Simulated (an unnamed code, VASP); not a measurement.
# Two plane-wave programs on Mg2Sn

```
Sn Mg
1.0
     0.00000    3.37994    3.37994
     3.37994    0.00000    3.37994
     3.37994    3.37994    0.00000
Sn Mg
1 2
Direct
  0.00000 0.00000 0.00000
  0.25000 0.25000 0.25000
  0.75000 0.75000 0.75000
```

Alike in both runs: task single point; functional HSE06; k mesh 4 × 4 × 4; occupations fermi-dirac, width 0.02 eV; no spin polarisation.

|  | VASP | unnamed code |
| --- | --- | --- |
| version | VASP 6.6.1 | unnamed code |
| potentials or method | VASP PAW PBE potentials, release 64 (Sn_d, Mg) | plane waves, PAW |
| plane-wave cutoff (eV) | 520 | 420 |
| valence electrons in the cell | 18 | 34 |

|  | VASP | unnamed code | unnamed code less VASP |
| --- | --- | --- | --- |
| pressure (GPa) | -0.1 | 0.0 | +0.19 |

VASP's potentials hold 18 valence electrons a cell and the unnamed code's 34, so a difference there can come from the potentials and not from the codes. The unnamed code's warnings: stress exchange threshold loose, stress scf threshold loose.

Run times:

|  | VASP | unnamed code |
| --- | --- | --- |
| wall time | not given | 10 s |
| run on | 1 core | 4 threads |
| processor | Intel Xeon 6975P-C (Granite Rapids) | AMD EPYC 9R45 (Zen 5) |
| launch command | `mpirun -np 1 vasp_std > vasp.out` | `dft run input.yaml --threads 4 --pin off --max-ram 7372MiB --backend cpu --events-out ev --progress --plain --runs-dir out` |

Each time is that of a single run on a host shared with other jobs, which can slow it. A time includes anything else that the run computed. The unnamed code was a development build.
